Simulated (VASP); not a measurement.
# BAs (F-43m) in VASP: single point with PBE

Aim: the single point of BAs with PBE.

All numbers are computed with VASP 6.6.1; they aren't measurements. Logs are shortened: lines on timing, memory, paths and dates and some standing lists are left out, and cuts for length are marked.

## 1. The cell of the first run

The structure is cubic, space group F-43m (No. 216). The conventional cell has a = 4.809 Å, b = 4.809 Å, c = 4.809 Å, α = 90.00°, β = 90.00°, γ = 90.00°. Within 2.8 Å of B (site symmetry -43m) lie 4 As at 2.08 Å. As (site symmetry -43m) has 4 B at 2.08 Å within 2.8 Å.

## 2. Single point, PBE

Input file INCAR:

```
SYSTEM = BAs
PREC = Accurate ; ENCUT = 500
EDIFF = 1E-6 ; ISMEAR = 0
SIGMA = 0.01 ; LREAL = Auto
LASPH = .True. ; NELM = 120
ALGO = Normal ; ISIF = 2
LWAVE = .False. ; LCHARG = .True.
GGA = PE ; LELF = .True.
LVHAR = .True. ; NBANDS = 86
GGA_COMPAT = .False.
```

Input file KPOINTS:

```
Automatic mesh
0
Gamma
  1 1 1
  0 0 0
```

Input file POSCAR:

```
BAs
1.0
   -4.8093417967      4.8093417967     -4.8093417967
    4.8093417967      4.8093417967      4.8093417967
    4.8093417967     -4.8093417967     -4.8093417967
B As
16 16
Direct
    0.0000000000      0.0000000000      0.7500000000
    0.0000000000      0.2500000000      0.5000000000
    0.0000000000      0.5000000000      0.2500000000
    0.0000000000      0.7500000000      0.0000000000
    0.2500000000      0.0000000000      0.5000000000
    0.2500000000      0.2500000000      0.2500000000
    0.2500000000      0.5000000000      0.0000000000
    0.2500000000      0.7500000000      0.7500000000
    0.5000000000      0.0000000000      0.2500000000
    0.5000000000      0.2500000000      0.0000000000
    0.5000000000      0.5000000000      0.7500000000
    0.5000000000      0.7500000000      0.5000000000
    0.7500000000      0.0000000000      0.0000000000
    0.7500000000      0.2500000000      0.7500000000
    0.7500000000      0.5000000000      0.5000000000
    0.7500000000      0.7500000000      0.2500000000
    0.0000000000      0.0000000000      0.0000000000
    0.0000000000      0.2500000000      0.7500000000
    0.0000000000      0.5000000000      0.5000000000
    0.0000000000      0.7500000000      0.2500000000
    0.2500000000      0.0000000000      0.7500000000
    0.2500000000      0.2500000000      0.5000000000
    0.2500000000      0.5000000000      0.2500000000
    0.2500000000      0.7500000000      0.0000000000
    0.5000000000      0.0000000000      0.5000000000
    0.5000000000      0.2500000000      0.2500000000
    0.5000000000      0.5000000000      0.0000000000
    0.5000000000      0.7500000000      0.7500000000
    0.7500000000      0.0000000000      0.2500000000
    0.7500000000      0.2500000000      0.0000000000
    0.7500000000      0.5000000000      0.7500000000
    0.7500000000      0.7500000000      0.5000000000
```

Potentials or basis: VASP PAW PBE potentials, release 64 (B, As).

Started as:

```sh
$ cat potpaw_PBE.64/B/POTCAR potpaw_PBE.64/As/POTCAR > POTCAR
$ mpirun -np 1 vasp_gam > vasp.out
```

OUTCAR:

```text
SYSTEM = BAs
   PREC = Accurate
   ENCUT = 500
   EDIFF = 1E-6
   ISMEAR = 0
   LREAL = Auto
   LASPH = .True.
   NELM = 120
   ISIF = 2
   GGA = PE

 ion  position               nearest neighbor table
   1  0.000  0.000  0.750-  17 2.08  18 2.08  21 2.08  32 2.08
   2  0.000  0.250  0.500-  18 2.08  19 2.08  22 2.08  29 2.08
   3  0.000  0.500  0.250-  19 2.08  20 2.08  23 2.08  30 2.08
   4  0.000  0.750  0.000-  17 2.08  20 2.08  24 2.08  31 2.08
   5  0.250  0.000  0.500-  20 2.08  21 2.08  22 2.08  25 2.08
   6  0.250  0.250  0.250-  17 2.08  22 2.08  23 2.08  26 2.08
[... 24 lines left out ...]
  31  0.750  0.500  0.750-   4 2.08  11 2.08  14 2.08  15 2.08
  32  0.750  0.750  0.500-   1 2.08  12 2.08  15 2.08  16 2.08

  LATTYP: Found a body centered cubic cell.
 ALAT       =     9.6186835934

  Lattice vectors:

 A1 = (  -4.8093417967,   4.8093417967,  -4.8093417967)
 A2 = (   4.8093417967,   4.8093417967,   4.8093417967)
 A3 = (   4.8093417967,  -4.8093417967,  -4.8093417967)

Analysis of symmetry for initial positions (statically):
=====================================================================
 Subroutine PRICEL returns following result:

  LATTYP: Found a face centered cubic cell.
 ALAT       =     4.8093417967

  Lattice vectors:

 A1 = (   2.4046708984,   0.0000000000,   2.4046708984)
 A2 = (   0.0000000000,  -2.4046708984,   2.4046708984)
 A3 = (   2.4046708984,  -2.4046708984,   0.0000000000)

  16 primitive cells build up your supercell.

 Routine SETGRP: Setting up the symmetry group for a
 body centered cubic supercell.

 Subroutine GETGRP returns: Found 24 space group operations
 (whereof 24 operations were pure point group operations)
 out of a pool of 48 trial point group operations.

The static configuration has the point symmetry T_d .

Analysis of symmetry for dynamics (positions and initial velocities):
=====================================================================
 Subroutine PRICEL returns following result:

  LATTYP: Found a face centered cubic cell.
 ALAT       =     4.8093417967

  Lattice vectors:

 A1 = (   2.4046708984,   0.0000000000,   2.4046708984)
 A2 = (   0.0000000000,  -2.4046708984,   2.4046708984)
 A3 = (   2.4046708984,  -2.4046708984,   0.0000000000)

  16 primitive cells build up your supercell.

 Routine SETGRP: Setting up the symmetry group for a
 body centered cubic supercell.

 Subroutine GETGRP returns: Found 24 space group operations
 (whereof 24 operations were pure point group operations)
 out of a pool of 48 trial point group operations.

The dynamic configuration has the point symmetry T_d .

 Subroutine INISYM returns: Found 24 space group operations
 (whereof 24 operations are pure point group operations),
 and found    16 'primitive' translations

----------------------------------------------------------------------------------------

                                     Primitive cell

  volume of cell :      27.8097

  direct lattice vectors                    reciprocal lattice vectors
     2.404670898  0.000000000  2.404670898     0.207928661  0.207928661  0.207928661
     0.000000000 -2.404670898  2.404670898    -0.207928661 -0.207928661  0.207928661
     2.404670898 -2.404670898  0.000000000     0.207928661 -0.207928661 -0.207928661

  length of vectors
     3.400718197  3.400718197  3.400718197     0.360143005  0.360143005  0.360143005

  position of ions in fractional coordinates (direct lattice)
     0.250000000  0.250000000  0.250000000
     0.000000000  0.000000000  0.000000000

  ion indices of the primitive-cell ions
   primitive index   ion index
                 1           1
                 2          17

----------------------------------------------------------------------------------------

 KPOINTS: Automatic mesh

Automatic generation of k-mesh.
 Grid dimensions read from file:
 generate k-points for:    1    1    1

 Generating k-lattice:

  Cartesian coordinates                     Fractional coordinates (reciprocal lattice)
     0.000000000  0.103964330 -0.103964330     1.000000000  0.000000000  0.000000000
     0.103964330  0.103964330  0.000000000     0.000000000  1.000000000  0.000000000
     0.103964330  0.000000000 -0.103964330     0.000000000  0.000000000  1.000000000

  Length of vectors
     0.147027766  0.147027766  0.147027766

  Shift w.r.t. Gamma in fractional coordinates (k-lattice)
     0.000000000  0.000000000  0.000000000

 Subroutine IBZKPT returns following result:
 ===========================================

 Found      1 irreducible k-points:

 Following reciprocal coordinates:
            Coordinates               Weight
  0.000000  0.000000  0.000000      1.000000
   k-points           NKPTS =      1   k-points in BZ     NKDIM =      1   number of bands    NBANDS=     86
   number of dos      NEDOS =    301   number of ions     NIONS =     32
   total plane-waves  NPLWV = 262144
   dimension x,y,z NGX =    64 NGY =   64 NGZ =   64
   dimension x,y,z NGXF=   128 NGYF=  128 NGZF=  128
   ions per type =              16  16
   NGX,Y,Z   is equivalent  to a cutoff of  12.77, 12.77, 12.77 a.u.
   NGXF,Y,Z  is equivalent  to a cutoff of  25.55, 25.55, 25.55 a.u.
 SYSTEM =  BAs
   PREC   = accura    normal or accurate (medium, high low for compatibility)
   ISTART =      0    job   : 0-new  1-cont  2-samecut
   ICHARG =      2    charge: 1-file 2-atom 10-const
   ISPIN  =      1    spin polarized calculation?
   LNONCOLLINEAR =      F non collinear calculations
   LSORBIT =      F    spin-orbit coupling
   LASPH  =      T    aspherical Exc in radial PAW
   ENCUT  =  500.0 eV  36.75 Ry    6.06 a.u.  15.19 15.19 15.19*2*pi/ulx,y,z
   NELM   =    120;   NELMIN=  2; NELMDL= -5     # of ELM steps
   EDIFF  = 0.1E-05   stopping-criterion for ELM
   LREAL  =      T    real-space projection
   EDIFFG = 0.1E-04   stopping-criterion for IOM
   NSW    =      0    number of steps for IOM
   IBRION =     -1    ionic relax: 0-MD 1-quasi-New 2-CG
   NFREE  =      0    steps in history (QN), initial steepest desc. (CG)
   ISIF   =      2    stress and relaxation
   ISYM   =      2    0-nonsym 1-usesym 2-fastsym
   POTIM  = 0.5000    time-step for ionic-motion
   TEBEG  =    0.0;   TEEND  =   0.0 temperature during run
   PSTRESS=    0.0 pullay stress
   NELECT =     128.0000    total number of electrons
   NUPDOWN=      -1.0000    fix difference up-down
   EMIN   =  10.00;   EMAX   =-10.00  energy-range for DOS
   EFERMI =   0.00;   METHOD = LEGACY
   ISMEAR =     0;   SIGMA  =   0.01  broadening in eV -4-tet -1-fermi 0-gaus
   EFERMI_NEDOS =   21; number of points for ismear=-14 and -15
   IALGO  =     38    algorithm
   IMIX   =      4    mixing-type and parameters
     AMIX     =   0.40;   BMIX     =  1.00
     AMIX_MAG =   1.60;   BMIX_MAG =  1.00
  volume/ion in A,a.u.               =      13.90        93.83
  Fermi-wavevector in a.u.,A,eV,Ry     =   1.080702  2.042230 15.890465  1.167916
  Thomas-Fermi vector in A             =   2.216699
   LORBIT       =      0    0 simple, 1 ext, 2 COOP (PROOUT), +10 PAW based schemes
   GGA     = PE    functional components
   LHFCALC =     F    Hartree Fock is set to
   AEXX    =    0.0000 exact exchange contribution
   IVDW    =     0    specifies the selected vdW correction
   LEPSILON=     F    determine dielectric tensor
   LRPA    =     F    only Hartree local field effects (RPA)
 non-spin polarized calculation
 Gauss-broadening in eV      SIGMA  =   0.01
  energy-cutoff  :      500.00
  volume of cell :      444.96
 maximum number of plane-waves:      5649
 NGX is ok and might be reduce to    64

 number of electron     128.0000001 magnetization

 Free energy of the ion-electron system (eV)
  ---------------------------------------------------
  ext. energy  EPLUGINS =         0.00000000
  ---------------------------------------------------
  free energy    TOTEN  =      -177.37720354 eV

  energy without entropy =     -177.37720354  energy(sigma->0) =     -177.37720354

 E-fermi :   6.0726     XC(G=0): -10.4665

 val. band max:        5.9742660403   @ k =   0.0000   0.0000   0.0000
 cond. band min:       7.3882890193   @ k =   0.0000   0.0000   0.0000
 fundamental gap:      1.4140229790
 Fermi energy:         6.0726422134

 k-point     1 :       0.0000    0.0000    0.0000
  band No.  band energies     occupation
      1      -9.2686      2.00000
      2      -6.8012      2.00000
      3      -6.8012      2.00000
      4      -6.8012      2.00000
      5      -6.8012      2.00000
      6      -6.8012      2.00000
[... 68 lines left out ...]
     75       9.4213      0.00000
     76       9.4213      0.00000
 [bands above 76 left out]

------------------------ aborting loop because EDIFF is reached ----------------------------------------

  FORCE on cell =-STRESS in cart. coord.  units (eV):
  Direction    XX          YY          ZZ          XY          YZ          ZX
  --------------------------------------------------------------------------------------
  -------------------------------------------------------------------------------------
  Total        5.9001469      5.9001469      5.9001469      0.0000000      0.0000000      0.0000000
  in kB       21.2449878     21.2449878     21.2449878      0.0000000      0.0000000      0.0000000
  external PRESSURE =      21.2449878 kB  Pullay stress =       0.0000000 kB

 VOLUME and BASIS-vectors are now :
 -----------------------------------------------------------------------------
  energy-cutoff  :      500.00
  volume of cell :      444.96
      direct lattice vectors                 reciprocal lattice vectors
    -4.809341797  4.809341797 -4.809341797     0.000000000  0.103964330 -0.103964330
     4.809341797  4.809341797  4.809341797     0.103964330  0.103964330  0.000000000
     4.809341797 -4.809341797 -4.809341797     0.103964330  0.000000000 -0.103964330

 POSITION                                       TOTAL-FORCE (eV/Angst)
 -----------------------------------------------------------------------------------
      3.60701     -3.60701     -3.60701         0.000000      0.000000      0.000000
      3.60701     -1.20234     -1.20234         0.000000      0.000000      0.000000
      3.60701      1.20234      1.20234         0.000000      0.000000      0.000000
      3.60701      3.60701      3.60701         0.000000      0.000000      0.000000
      1.20234     -1.20234     -3.60701         0.000000      0.000000      0.000000
      1.20234      1.20234     -1.20234         0.000000      0.000000      0.000000
[... 24 lines left out ...]
      2.40467      2.40467     -4.80934        -0.000000     -0.000000      0.000000
      2.40467      4.80934     -2.40467        -0.000000     -0.000000     -0.000000
 -----------------------------------------------------------------------------------
    total drift:                               -0.000002     -0.000002      0.000002

  FREE ENERGIE OF THE ION-ELECTRON SYSTEM (eV)
  ---------------------------------------------------
  free  energy   TOTEN  =      -177.3772035428 eV

  energy  without entropy=     -177.3772035428  energy(sigma->0) =     -177.37720354
```

Wall time 2 min (1 thread of Intel Xeon 8481C, shared host); peak memory 0.52 GiB.

Results:

```
Free energy            : -177.3772 eV
Pressure               : 2.1 GPa
Band gap on the k mesh : 1.41 eV
```

Caveat: the k points lie up to 0.92 Å⁻¹ apart, too coarse for converged energies, forces and pressures; an odd mesh through Γ misses points on the zone boundary, where band edges can lie.
